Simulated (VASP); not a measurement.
# NbAl4F3 (Pm-3m) in VASP: a series of runs

The runs below take NbAl4F3 through single point, with PBE.

All numbers are computed with VASP 6.6.1; they aren't measurements. Logs are shortened: lines on timing, memory, paths and dates and some standing lists are left out, and cuts for length are marked.

### Step 1. The cell of the first run

The structure is cubic, space group Pm-3m (No. 221). Conventional cell: a = 5.039 Å, b = 5.039 Å, c = 5.039 Å, α = 90.00°, β = 90.00°, γ = 90.00°. Al (site symmetry m-3m) has 6 Al at 2.52 Å within 3.3 Å. Within 3.3 Å of Al (site symmetry 4/mmm) lie 2 Al at 2.52 Å and 4 F at 2.52 Å. Nb (site symmetry m-3m) has 6 F at 2.52 Å within 3.3 Å. F (site symmetry 4/mmm) has 4 Al at 2.52 Å and 2 Nb at 2.52 Å within 3.3 Å.

The cell was generated, and may not be a known phase.

### Step 2. Single point, PBE

INCAR

```
ALGO = Normal ; EDIFF = 1E-6
ENCUT = 600 ; GGA = PE
GGA_COMPAT = False ; ISIF = 2
ISMEAR = 0 ; LASPH = True
LCHARG = False ; LREAL = False
LWAVE = False ; NBANDS = 33
NELM = 120 ; PREC = Accurate
SIGMA = 0.2
```

KPOINTS

```
k-points
0
Gamma
  3 3 3
```

POSCAR

```
NbAl4F3
1.0
    5.0393182104      0.0000000000      0.0000000000
    0.0000000000      5.0393182104      0.0000000000
    0.0000000000      0.0000000000      5.0393182104
Al Nb F
4 1 3
Direct
    0.0000000000      0.0000000000      0.0000000000
    0.5000000000      0.0000000000      0.0000000000
    0.0000000000      0.5000000000      0.0000000000
    0.0000000000      0.0000000000      0.5000000000
    0.5000000000      0.5000000000      0.5000000000
    0.0000000000      0.5000000000      0.5000000000
    0.5000000000      0.0000000000      0.5000000000
    0.5000000000      0.5000000000      0.0000000000
```

Potentials or basis: VASP PAW PBE potentials, release 64 (Al, Nb_sv, F).

On the command line:

```
$ cat potpaw_PBE.64/Al/POTCAR potpaw_PBE.64/Nb_sv/POTCAR potpaw_PBE.64/F/POTCAR > POTCAR
$ mpirun -np 1 vasp_std > vasp.out
```

OUTCAR:

```text
EDIFF = 1E-6
   ENCUT = 600
   GGA = PE
   ISIF = 2
   ISMEAR = 0
   LASPH = True
   LREAL = False
   NELM = 120
   PREC = Accurate

 ion  position               nearest neighbor table
   1  0.000  0.000  0.000-   2 2.52   3 2.52   4 2.52   4 2.52   3 2.52   2 2.52
   2  0.500  0.000  0.000-   1 2.52   7 2.52   8 2.52   7 2.52   8 2.52   1 2.52
   3  0.000  0.500  0.000-   1 2.52   6 2.52   8 2.52   6 2.52   1 2.52   8 2.52
   4  0.000  0.000  0.500-   1 2.52   6 2.52   7 2.52   1 2.52   6 2.52   7 2.52
   5  0.500  0.500  0.500-
   6  0.000  0.500  0.500-   3 2.52   4 2.52   3 2.52   4 2.52
   7  0.500  0.000  0.500-   2 2.52   4 2.52   2 2.52   4 2.52
   8  0.500  0.500  0.000-   2 2.52   3 2.52   2 2.52   3 2.52

  LATTYP: Found a simple cubic cell.
 ALAT       =     5.0393182104

  Lattice vectors:

 A1 = (   5.0393182104,   0.0000000000,   0.0000000000)
 A2 = (   0.0000000000,   5.0393182104,   0.0000000000)
 A3 = (   0.0000000000,   0.0000000000,   5.0393182104)

Analysis of symmetry for initial positions (statically):
=====================================================================
 Subroutine PRICEL returns:
 Original cell was already a primitive cell.

 Routine SETGRP: Setting up the symmetry group for a
 simple cubic supercell.

 Subroutine GETGRP returns: Found 48 space group operations
 (whereof 48 operations were pure point group operations)
 out of a pool of 48 trial point group operations.

The static configuration has the point symmetry O_h .

Analysis of symmetry for dynamics (positions and initial velocities):
=====================================================================
 Subroutine PRICEL returns:
 Original cell was already a primitive cell.

 Routine SETGRP: Setting up the symmetry group for a
 simple cubic supercell.

 Subroutine GETGRP returns: Found 48 space group operations
 (whereof 48 operations were pure point group operations)
 out of a pool of 48 trial point group operations.

The dynamic configuration has the point symmetry O_h .

 Subroutine INISYM returns: Found 48 space group operations
 (whereof 48 operations are pure point group operations),
 and found     1 'primitive' translations

----------------------------------------------------------------------------------------

                                     Primitive cell

  volume of cell :     127.9721

  direct lattice vectors                    reciprocal lattice vectors
     5.039318210  0.000000000  0.000000000     0.198439542  0.000000000  0.000000000
     0.000000000  5.039318210  0.000000000     0.000000000  0.198439542  0.000000000
     0.000000000  0.000000000  5.039318210     0.000000000  0.000000000  0.198439542

  length of vectors
     5.039318210  5.039318210  5.039318210     0.198439542  0.198439542  0.198439542

  position of ions in fractional coordinates (direct lattice)
     0.000000000  0.000000000  0.000000000
     0.500000000  0.000000000  0.000000000
     0.000000000  0.500000000  0.000000000
     0.000000000  0.000000000  0.500000000
     0.500000000  0.500000000  0.500000000
     0.000000000  0.500000000  0.500000000
     0.500000000  0.000000000  0.500000000
     0.500000000  0.500000000  0.000000000

  ion indices of the primitive-cell ions
   primitive index   ion index
                 1           1
                 2           2
                 3           3
                 4           4
                 5           5
                 6           6
                 7           7
                 8           8

----------------------------------------------------------------------------------------

 KPOINTS: k-points

Automatic generation of k-mesh.
 Grid dimensions read from file:
 generate k-points for:    3    3    3

 Generating k-lattice:

  Cartesian coordinates                     Fractional coordinates (reciprocal lattice)
     0.066146514  0.000000000  0.000000000     0.333333333  0.000000000  0.000000000
     0.000000000  0.066146514  0.000000000     0.000000000  0.333333333  0.000000000
     0.000000000  0.000000000  0.066146514     0.000000000  0.000000000  0.333333333

  Length of vectors
     0.066146514  0.066146514  0.066146514

  Shift w.r.t. Gamma in fractional coordinates (k-lattice)
     0.000000000  0.000000000  0.000000000

 Subroutine IBZKPT returns following result:
 ===========================================

 Found      4 irreducible k-points:

 Following reciprocal coordinates:
            Coordinates               Weight
  0.000000  0.000000  0.000000      1.000000
  0.333333  0.000000  0.000000      6.000000
  0.333333  0.333333  0.000000     12.000000
  0.333333  0.333333  0.333333      8.000000
   k-points           NKPTS =      4   k-points in BZ     NKDIM =      4   number of bands    NBANDS=     33
   number of dos      NEDOS =    301   number of ions     NIONS =      8
   total plane-waves  NPLWV =  64000
   dimension x,y,z NGX =    40 NGY =   40 NGZ =   40
   dimension x,y,z NGXF=    80 NGYF=   80 NGZF=   80
   ions per type =               4   1   3
   NGX,Y,Z   is equivalent  to a cutoff of  13.20, 13.20, 13.20 a.u.
   NGXF,Y,Z  is equivalent  to a cutoff of  26.39, 26.39, 26.39 a.u.
 SYSTEM =  unknown system
   PREC   = accura    normal or accurate (medium, high low for compatibility)
   ISTART =      0    job   : 0-new  1-cont  2-samecut
   ICHARG =      2    charge: 1-file 2-atom 10-const
   ISPIN  =      1    spin polarized calculation?
   LNONCOLLINEAR =      F non collinear calculations
   LSORBIT =      F    spin-orbit coupling
   LASPH  =      T    aspherical Exc in radial PAW
   ENCUT  =  600.0 eV  44.10 Ry    6.64 a.u.  10.06 10.06 10.06*2*pi/ulx,y,z
   NELM   =    120;   NELMIN=  2; NELMDL= -5     # of ELM steps
   EDIFF  = 0.1E-05   stopping-criterion for ELM
   LREAL  =      F    real-space projection
   EDIFFG = 0.1E-04   stopping-criterion for IOM
   NSW    =      0    number of steps for IOM
   IBRION =     -1    ionic relax: 0-MD 1-quasi-New 2-CG
   NFREE  =      0    steps in history (QN), initial steepest desc. (CG)
   ISIF   =      2    stress and relaxation
   ISYM   =      2    0-nonsym 1-usesym 2-fastsym
   POTIM  = 0.5000    time-step for ionic-motion
   TEBEG  =    0.0;   TEEND  =   0.0 temperature during run
   PSTRESS=    0.0 pullay stress
   NELECT =      46.0000    total number of electrons
   NUPDOWN=      -1.0000    fix difference up-down
   EMIN   =  10.00;   EMAX   =-10.00  energy-range for DOS
   EFERMI =   0.00;   METHOD = LEGACY
   ISMEAR =     0;   SIGMA  =   0.20  broadening in eV -4-tet -1-fermi 0-gaus
   EFERMI_NEDOS =   21; number of points for ismear=-14 and -15
   IALGO  =     38    algorithm
   IMIX   =      4    mixing-type and parameters
     AMIX     =   0.40;   BMIX     =  1.00
     AMIX_MAG =   1.60;   BMIX_MAG =  1.00
  volume/ion in A,a.u.               =      16.00       107.95
  Fermi-wavevector in a.u.,A,eV,Ry     =   1.164007  2.199655 18.434707  1.354913
  Thomas-Fermi vector in A             =   2.300550
   LORBIT       =      0    0 simple, 1 ext, 2 COOP (PROOUT), +10 PAW based schemes
   GGA     = PE    functional components
   LHFCALC =     F    Hartree Fock is set to
   AEXX    =    0.0000 exact exchange contribution
   IVDW    =     0    specifies the selected vdW correction
   LEPSILON=     F    determine dielectric tensor
   LRPA    =     F    only Hartree local field effects (RPA)
 non-spin polarized calculation
 Gauss-broadening in eV      SIGMA  =   0.20
  energy-cutoff  :      600.00
  volume of cell :      127.97
 maximum number of plane-waves:      4337
   NGX = 21   NGY = 21   NGZ = 21

 number of electron      46.0000037 magnetization

 Free energy of the ion-electron system (eV)
  ---------------------------------------------------
  ext. energy  EPLUGINS =         0.00000000
  ---------------------------------------------------
  free energy    TOTEN  =       -34.31750634 eV

  energy without entropy =      -34.07921371  energy(sigma->0) =      -34.19836003

 E-fermi :   6.2255     XC(G=0):  -9.9859

 val. band max:        6.1969865205   @ k =   0.3333   0.3333   0.0000
 cond. band min:       6.3304255404   @ k =   0.3333   0.0000   0.0000
 fundamental gap:      0.1334390199
 Fermi energy:         6.2255081528

 k-point     1 :       0.0000    0.0000    0.0000
  band No.  band energies     occupation
      1     -49.6331      2.00000
      2     -25.6832      2.00000
      3     -25.6832      2.00000
      4     -25.6832      2.00000
      5     -18.6536      2.00000
      6     -18.5531      2.00000
      7     -18.5531      2.00000
      8      -1.8448      2.00000
      9      -1.0726      2.00000
     10      -1.0726      2.00000
     11      -1.0726      2.00000
     12      -0.3460      2.00000
     13      -0.3460      2.00000
     14      -0.3460      2.00000
     15      -0.1141      2.00000
     16      -0.1141      2.00000
     17      -0.1141      2.00000
     18       3.8370      2.00000
     19       3.8370      2.00000
     20       4.7577      2.00000
     21       4.7577      2.00000
     22       4.7577      2.00000
     23       5.7221      1.99963
     24       5.7221      1.99963
     25       5.7221      1.99963
     26       6.6088      0.00672
     27       7.1075      0.00000
     28       7.1075      0.00000
     29      10.8225      0.00000
     30      10.8225      0.00000
     31      10.8226      0.00000
     32      11.0267      0.00000
     33      11.0267      0.00000

 k-point     2 :       0.3333    0.0000    0.0000
  band No.  band energies     occupation
      1     -49.6331      2.00000
      2     -25.6970      2.00000
      3     -25.6831      2.00000
      4     -25.6831      2.00000
      5     -18.6245      2.00000
      6     -18.5513      2.00000
      7     -18.5313      2.00000
      8      -2.2110      2.00000
      9      -1.0038      2.00000
     10      -0.9126      2.00000
     11      -0.9126      2.00000
     12      -0.5795      2.00000
     13      -0.5277      2.00000
     14      -0.5277      2.00000
     15      -0.1520      2.00000
     16      -0.1520      2.00000
     17       0.2569      2.00000
     18       2.0332      2.00000
     19       4.5033      2.00000
     20       4.5033      2.00000
     21       4.6682      2.00000
     22       5.8064      1.99696
     23       5.9996      1.88979
     24       6.3304      0.45816
     25       6.3304      0.45810
     26       6.8592      0.00001
     27       7.4461      0.00000
     28       8.8103      0.00000
     29       9.0094      0.00000
     30       9.0094      0.00000
     31       9.2894      0.00000
     32      10.5225      0.00000
     33      10.5475      0.00000

 k-point     3 :       0.3333    0.3333    0.0000
  band No.  band energies     occupation
      1     -49.6330      2.00000
      2     -25.6969      2.00000
      3     -25.6969      2.00000
      4     -25.6829      2.00000
      5     -18.5939      2.00000
      6     -18.5330      2.00000
      7     -18.5273      2.00000
      8      -2.2985      2.00000
      9      -1.1085      2.00000
     10      -1.0887      2.00000
     11      -0.9871      2.00000
     12      -0.7866      2.00000
     13      -0.6498      2.00000
     14      -0.5485      2.00000
     15      -0.2985      2.00000
     16      -0.1018      2.00000
     17       0.7237      2.00000
     18       2.5798      2.00000
     19       2.7594      2.00000
     20       4.4285      2.00000
     21       5.6894      1.99985
     22       5.9872      1.90803
     23       6.1631      1.34106
     24       6.1970      1.15983
     25       6.6044      0.00738
     26       7.7967      0.00000
     27       7.8222      0.00000
     28       8.2192      0.00000
     29       9.2279      0.00000
     30       9.6109      0.00000
     31       9.8113      0.00000
     32       9.9874      0.00000
     33      10.4951      0.00000

 k-point     4 :       0.3333    0.3333    0.3333
  band No.  band energies     occupation
      1     -49.6329      2.00000
      2     -25.6967      2.00000
      3     -25.6967      2.00000
      4     -25.6967      2.00000
      5     -18.5506      2.00000
      6     -18.5254      2.00000
      7     -18.5254      2.00000
      8      -2.1200      2.00000
      9      -1.5763      2.00000
     10      -1.5763      2.00000
     11      -1.2286      2.00000
     12      -0.7314      2.00000
     13      -0.7314      2.00000
     14      -0.1287      2.00000
     15      -0.1287      2.00000
     16      -0.0616      2.00000
     17       0.5274      2.00000
     18       2.7668      2.00000
     19       3.3621      2.00000
     20       3.3621      2.00000
     21       6.1109      1.58213
     22       6.1622      1.34535
     23       6.1623      1.34532
     24       7.2017      0.00000
     25       7.2017      0.00000
     26       7.3959      0.00000
     27       8.0738      0.00000
     28       8.0738      0.00000
     29       8.3760      0.00000
     30       8.3760      0.00000
     31      10.2835      0.00000
     32      11.2407      0.00000
     33      11.5080      0.00000

------------------------ aborting loop because EDIFF is reached ----------------------------------------

  FORCE on cell =-STRESS in cart. coord.  units (eV):
  Direction    XX          YY          ZZ          XY          YZ          ZX
  --------------------------------------------------------------------------------------
  -------------------------------------------------------------------------------------
  Total        0.3884822      0.3884822      0.3884822      0.0000000      0.0000000     -0.0000000
  in kB        4.8636949      4.8636949      4.8636949      0.0000000      0.0000000     -0.0000000
  external PRESSURE =       4.8636949 kB  Pullay stress =       0.0000000 kB

 VOLUME and BASIS-vectors are now :
 -----------------------------------------------------------------------------
  energy-cutoff  :      600.00
  volume of cell :      127.97
      direct lattice vectors                 reciprocal lattice vectors
     5.039318210  0.000000000  0.000000000     0.198439542  0.000000000  0.000000000
     0.000000000  5.039318210  0.000000000     0.000000000  0.198439542  0.000000000
     0.000000000  0.000000000  5.039318210     0.000000000  0.000000000  0.198439542

 POSITION                                       TOTAL-FORCE (eV/Angst)
 -----------------------------------------------------------------------------------
      0.00000      0.00000      0.00000         0.000000      0.000000      0.000000
      2.51966      0.00000      0.00000         0.000000      0.000000      0.000000
      0.00000      2.51966      0.00000         0.000000      0.000000      0.000000
      0.00000      0.00000      2.51966         0.000000      0.000000      0.000000
      2.51966      2.51966      2.51966         0.000000      0.000000      0.000000
      0.00000      2.51966      2.51966         0.000000      0.000000      0.000000
      2.51966      0.00000      2.51966         0.000000      0.000000      0.000000
      2.51966      2.51966      0.00000         0.000000      0.000000      0.000000
 -----------------------------------------------------------------------------------
    total drift:                                0.000000      0.000000     -0.000000

  FREE ENERGIE OF THE ION-ELECTRON SYSTEM (eV)
  ---------------------------------------------------
  free  energy   TOTEN  =       -34.3175063445 eV

  energy  without entropy=      -34.0792137142  energy(sigma->0) =      -34.19836003
```

Run time: 34 s. Hardware: 1 thread of Intel Xeon 8481C, shared host; peak memory 0.24 GiB.

What came out:

```
Free energy            : -34.3175 eV
Pressure               : 0.5 GPa
Band gap on the k mesh : zero (bands 23 and 24 overlap by 0.44 eV)
```

Levels at points of the mesh, in eV from the Fermi level:
| k point | band 19 | band 20 | band 21 | band 22 | band 23 | band 24 | band 25 | band 26 | band 27 | band 28 |
| --- | --- | --- | --- | --- | --- | --- | --- | --- | --- | --- |
| (0.00, 0.00, 0.00) | -2.39 | -1.47 | -1.47 | -1.47 | -0.50 | -0.50 | -0.50 | 0.38 | 0.88 | 0.88 |

Caveat: the k points lie up to 0.42 Å⁻¹ apart.

[end of part 1 of 2]

The gap in the log of VASP goes by the Fermi energy; the results here count the filled bands.